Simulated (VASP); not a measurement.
# Si3Ge (P2/m) in VASP: single point with PBE

Aim: the single point of Si3Ge with PBE.

Program: VASP 6.6.1. These are calculated values, not measurements. Logs are shortened: lines on timing, memory, paths and dates and some standing lists are left out, and cuts for length are marked.

## Step 1: The cell of the first run

The structure is monoclinic, space group P2/m (No. 10). The conventional cell has a = 2.526 Å, b = 7.470 Å, c = 4.984 Å, α = 90.00°, β = 90.16°, γ = 90.00°. Within 3.1 Å of Si (site symmetry 2) lie 3 Si at 2.34 to 2.53 Å and 1 Ge at 2.56 Å. Si (site symmetry 2/m) has 2 Ge at 2.49 Å and 2 Si at 2.53 Å within 3.3 Å. Ge (site symmetry 2/m) has 4 Si at 2.49 to 2.56 Å and 2 Ge at 2.53 Å within 3.3 Å.

The cell was generated, and may not be a known phase.

## Step 2: Single point, PBE

File INCAR:

```
SYSTEM = Si3Ge
PREC = Accurate
ENCUT = 500
EDIFF = 1E-6
ISMEAR = 0
SIGMA = 0.2
LREAL = .FALSE.
LASPH = .TRUE.
NELM = 120
ALGO = Normal
ISIF = 2
LWAVE = .FALSE.
LCHARG = .FALSE.
GGA = PE
NBANDS = 21
GGA_COMPAT = .FALSE.
```

File KPOINTS:

```
Automatic mesh
0
G
  6 4 5
  0 0 0
```

File POSCAR:

```
Si3Ge
1.0
    2.5217256624      0.0000000000      0.1478148122
    0.0000000000      7.4697880744      0.0000000000
   -0.2774577615      0.0000000000      4.9759342075
Si Ge
3 1
Direct
    0.0000000000      0.1568335617      0.0000000000
    0.0000000000      0.8431664383      0.0000000000
    0.0000000000      0.5000000000      0.5000000000
    0.0000000000      0.5000000000      0.0000000000
```

Potentials or basis: VASP PAW PBE potentials, release 64 (Si, Ge_d).

The run is started by

```
$ cat potpaw_PBE.64/Si/POTCAR potpaw_PBE.64/Ge_d/POTCAR > POTCAR
$ mpirun -np 1 vasp_std > vasp.out
```

OUTCAR:

```text
SYSTEM = Si3Ge
   PREC = Accurate
   ENCUT = 500
   EDIFF = 1E-6
   ISMEAR = 0
   LREAL = .FALSE.
   LASPH = .TRUE.
   NELM = 120
   ISIF = 2
   GGA = PE

 ion  position               nearest neighbor table
   1  0.000  0.157  0.000-   2 2.34   4 2.56
   2  0.000  0.843  0.000-   1 2.34   4 2.56
   3  0.000  0.500  0.500-   4 2.49   4 2.49
   4  0.000  0.500  0.000-   3 2.49   3 2.49   1 2.56   2 2.56

  LATTYP: Found a simple monoclinic cell.
 ALAT       =     2.5260541433
 B/A-ratio  =     2.9570973742
 C/A-ratio  =     1.9729045517
 COS(beta)  =    -0.0028472802

  Lattice vectors:

 A1 = (   2.5217256624,   0.0000000000,   0.1478148122)
 A2 = (   0.0000000000,  -7.4697880744,   0.0000000000)
 A3 = (   0.2774577615,   0.0000000000,  -4.9759342075)

Analysis of symmetry for initial positions (statically):
=====================================================================
 Subroutine PRICEL returns:
 Original cell was already a primitive cell.

 Routine SETGRP: Setting up the symmetry group for a
 simple monoclinic supercell.

 Subroutine GETGRP returns: Found  4 space group operations
 (whereof  4 operations were pure point group operations)
 out of a pool of  4 trial point group operations.

The static configuration has the point symmetry C_2h.

Analysis of symmetry for dynamics (positions and initial velocities):
=====================================================================
 Subroutine PRICEL returns:
 Original cell was already a primitive cell.

 Routine SETGRP: Setting up the symmetry group for a
 simple monoclinic supercell.

 Subroutine GETGRP returns: Found  4 space group operations
 (whereof  4 operations were pure point group operations)
 out of a pool of  4 trial point group operations.

The dynamic configuration has the point symmetry C_2h.

 Subroutine INISYM returns: Found  4 space group operations
 (whereof  4 operations are pure point group operations),
 and found     1 'primitive' translations

----------------------------------------------------------------------------------------

                                     Primitive cell

  volume of cell :      94.0368

  direct lattice vectors                    reciprocal lattice vectors
     2.521725662  0.000000000  0.147814812     0.395261947  0.000000000  0.022039780
     0.000000000  7.469788074  0.000000000     0.000000000  0.133872607  0.000000000
    -0.277457762  0.000000000  4.975934207    -0.011741628  0.000000000  0.200312575

  length of vectors
     2.526054143  7.469788074  4.983663717     0.395875938  0.133872607  0.200656407

  position of ions in fractional coordinates (direct lattice)
     0.000000000  0.156833562  0.000000000
     0.000000000  0.843166438  0.000000000
     0.000000000  0.500000000  0.500000000
     0.000000000  0.500000000  0.000000000

  ion indices of the primitive-cell ions
   primitive index   ion index
                 1           1
                 2           2
                 3           3
                 4           4

----------------------------------------------------------------------------------------

 KPOINTS: Automatic mesh

Automatic generation of k-mesh.
 Grid dimensions read from file:
 generate k-points for:    6    4    5

 Generating k-lattice:

  Cartesian coordinates                     Fractional coordinates (reciprocal lattice)
     0.065876991  0.000000000  0.003673297     0.166666667  0.000000000  0.000000000
     0.000000000  0.033468152  0.000000000     0.000000000  0.250000000  0.000000000
    -0.002348326  0.000000000  0.040062515     0.000000000  0.000000000  0.200000000

  Length of vectors
     0.065979323  0.033468152  0.040131281

  Shift w.r.t. Gamma in fractional coordinates (k-lattice)
     0.000000000  0.000000000  0.000000000

 Subroutine IBZKPT returns following result:
 ===========================================

 Found     48 irreducible k-points:

 Following reciprocal coordinates:
            Coordinates               Weight
  0.000000  0.000000  0.000000      1.000000
  0.166667  0.000000  0.000000      2.000000
  0.333333  0.000000  0.000000      2.000000
  0.500000  0.000000  0.000000      1.000000
  0.000000  0.250000  0.000000      2.000000
  0.166667  0.250000  0.000000      4.000000
[... 16 lines left out ...]
 -0.333333  0.250000  0.200000      4.000000
 -0.166667  0.250000  0.200000      4.000000
 [... further k-points ...]
   k-points           NKPTS =     48   k-points in BZ     NKDIM =     48   number of bands    NBANDS=     21
   number of dos      NEDOS =    301   number of ions     NIONS =      4
   total plane-waves  NPLWV =  34992
   dimension x,y,z NGX =    18 NGY =   54 NGZ =   36
   dimension x,y,z NGXF=    36 NGYF=  108 NGZF=   72
   ions per type =               3   1
   NGX,Y,Z   is equivalent  to a cutoff of  11.85, 12.02, 12.01 a.u.
   NGXF,Y,Z  is equivalent  to a cutoff of  23.69, 24.04, 24.02 a.u.
 SYSTEM =  Si3Ge
   PREC   = accura    normal or accurate (medium, high low for compatibility)
   ISTART =      0    job   : 0-new  1-cont  2-samecut
   ICHARG =      2    charge: 1-file 2-atom 10-const
   ISPIN  =      1    spin polarized calculation?
   LNONCOLLINEAR =      F non collinear calculations
   LSORBIT =      F    spin-orbit coupling
   LASPH  =      T    aspherical Exc in radial PAW
   ENCUT  =  500.0 eV  36.75 Ry    6.06 a.u.   4.61 13.62  9.09*2*pi/ulx,y,z
   NELM   =    120;   NELMIN=  2; NELMDL= -5     # of ELM steps
   EDIFF  = 0.1E-05   stopping-criterion for ELM
   LREAL  =      F    real-space projection
   EDIFFG = 0.1E-04   stopping-criterion for IOM
   NSW    =      0    number of steps for IOM
   IBRION =     -1    ionic relax: 0-MD 1-quasi-New 2-CG
   NFREE  =      0    steps in history (QN), initial steepest desc. (CG)
   ISIF   =      2    stress and relaxation
   ISYM   =      2    0-nonsym 1-usesym 2-fastsym
   POTIM  = 0.5000    time-step for ionic-motion
   TEBEG  =    0.0;   TEEND  =   0.0 temperature during run
   PSTRESS=    0.0 pullay stress
   NELECT =      26.0000    total number of electrons
   NUPDOWN=      -1.0000    fix difference up-down
   EMIN   =  10.00;   EMAX   =-10.00  energy-range for DOS
   EFERMI =   0.00;   METHOD = LEGACY
   ISMEAR =     0;   SIGMA  =   0.20  broadening in eV -4-tet -1-fermi 0-gaus
   EFERMI_NEDOS =   21; number of points for ismear=-14 and -15
   IALGO  =     38    algorithm
   IMIX   =      4    mixing-type and parameters
     AMIX     =   0.40;   BMIX     =  1.00
     AMIX_MAG =   1.60;   BMIX_MAG =  1.00
  volume/ion in A,a.u.               =      23.51       158.65
  Fermi-wavevector in a.u.,A,eV,Ry     =   1.066514  2.015420 15.475982  1.137453
  Thomas-Fermi vector in A             =   2.202101
   LORBIT       =      0    0 simple, 1 ext, 2 COOP (PROOUT), +10 PAW based schemes
   GGA     = PE    functional components
   LHFCALC =     F    Hartree Fock is set to
   AEXX    =    0.0000 exact exchange contribution
   IVDW    =     0    specifies the selected vdW correction
   LEPSILON=     F    determine dielectric tensor
   LRPA    =     F    only Hartree local field effects (RPA)
 non-spin polarized calculation
 Gauss-broadening in eV      SIGMA  =   0.20
  energy-cutoff  :      500.00
  volume of cell :       94.04
 maximum number of plane-waves:      2420
   NGX =  9   NGY = 27   NGZ = 19

 number of electron      26.0000031 magnetization

 Free energy of the ion-electron system (eV)
  ---------------------------------------------------
  ext. energy  EPLUGINS =         0.00000000
  ---------------------------------------------------
  free energy    TOTEN  =       -17.63542360 eV

  energy without entropy =      -17.58451967  energy(sigma->0) =      -17.60997163

 E-fermi :   4.1576     XC(G=0):  -8.9710

 val. band max:        4.1511190213   @ k =   0.3333   0.2500   0.2000
 cond. band min:       4.1711037014   @ k =  -0.3333   0.0000   0.4000
 fundamental gap:      0.0199846801
 Fermi energy:         4.1576035890

 k-point     1 :       0.0000    0.0000    0.0000
  band No.  band energies     occupation
      1     -20.2903      2.00000
      2     -20.1426      2.00000
      3     -20.0980      2.00000
      4     -20.0067      2.00000
      5     -20.0036      2.00000
      6      -8.1642      2.00000
[... 13 lines left out ...]
     20      12.8685      0.00000
     21      13.2019      0.00000

 k-point     2 :       0.1667    0.0000    0.0000
  band No.  band energies     occupation
      1     -20.2003      2.00000
      2     -20.1373      2.00000
      3     -20.0936      2.00000
      4     -20.0427      2.00000
      5     -20.0399      2.00000
      6      -7.5347      2.00000
[... 13 lines left out ...]
     20      11.5661      0.00000
     21      12.1501      0.00000

 k-point     3 :       0.3333    0.0000    0.0000
  band No.  band energies     occupation
      1     -20.1271      2.00000
      2     -20.1139      2.00000
      3     -20.1116      2.00000
      4     -20.0848      2.00000
      5     -20.0203      2.00000
      6      -5.6670      2.00000
[... 13 lines left out ...]
     20      10.2913      0.00000
     21      10.4142      0.00000
[... 457 lines left out ...]
 k-point    23 :      -0.3333    0.2500    0.2000
  band No.  band energies     occupation
      1     -20.1266      2.00000
      2     -20.1139      2.00000
      3     -20.1117      2.00000
      4     -20.0848      2.00000
      5     -20.0201      2.00000
      6      -5.4264      2.00000
[... 13 lines left out ...]
     20      11.0574      0.00000
     21      11.1372      0.00000

 k-point    24 :      -0.1667    0.2500    0.2000
  band No.  band energies     occupation
      1     -20.2001      2.00000
      2     -20.1367      2.00000
      3     -20.0936      2.00000
      4     -20.0427      2.00000
      5     -20.0400      2.00000
      6      -7.2948      2.00000
[... 13 lines left out ...]
     20      10.9006      0.00000
     21      11.6955      0.00000

 [... further k-points ...]

------------------------ aborting loop because EDIFF is reached ----------------------------------------

  FORCE on cell =-STRESS in cart. coord.  units (eV):
  Direction    XX          YY          ZZ          XY          YZ          ZX
  --------------------------------------------------------------------------------------
  -------------------------------------------------------------------------------------
  Total        0.2233358     -0.2875922     -0.1814828      0.0000000      0.0000000      0.0236429
  in kB        3.8051430     -4.8999288     -3.0920622      0.0000000      0.0000000      0.4028222
  external PRESSURE =      -1.3956160 kB  Pullay stress =       0.0000000 kB

 VOLUME and BASIS-vectors are now :
 -----------------------------------------------------------------------------
  energy-cutoff  :      500.00
  volume of cell :       94.04
      direct lattice vectors                 reciprocal lattice vectors
     2.521725662  0.000000000  0.147814812     0.395261947  0.000000000  0.022039780
     0.000000000  7.469788074  0.000000000     0.000000000  0.133872607  0.000000000
    -0.277457762  0.000000000  4.975934207    -0.011741628  0.000000000  0.200312575

 POSITION                                       TOTAL-FORCE (eV/Angst)
 -----------------------------------------------------------------------------------
      0.00000      1.17151      0.00000         0.000000     -0.023628      0.000000
      0.00000      6.29827      0.00000        -0.000000      0.023628      0.000000
     -0.13873      3.73489      2.48797         0.000000      0.000000     -0.000000
      0.00000      3.73489      0.00000         0.000000      0.000000     -0.000000
 -----------------------------------------------------------------------------------
    total drift:                                0.000000      0.000000      0.000000

  FREE ENERGIE OF THE ION-ELECTRON SYSTEM (eV)
  ---------------------------------------------------
  free  energy   TOTEN  =       -17.6354235980 eV

  energy  without entropy=      -17.5845196707  energy(sigma->0) =      -17.60997163
```

It took 78 s on 1 thread of Intel Xeon 8481C, shared host; peak memory 0.23 GiB.

Results:

| Item | Value |
| --- | --- |
| Free energy | -17.6354 eV |
| Pressure | -0.1 GPa |
| Largest force | 0.024 eV/Å |
| Band gap on the k mesh | zero (bands 13 and 14 overlap by 1.41 eV) |

Forces in eV/Å, atoms in the order of the input:
```
Si   0.000 -0.024  0.000
Si   0.000  0.024  0.000
Si   0.000  0.000  0.000
Ge   0.000  0.000  0.000
```

Caveat: the k points lie up to 0.41 Å⁻¹ apart, too coarse for converged energies and pressures of a metal.
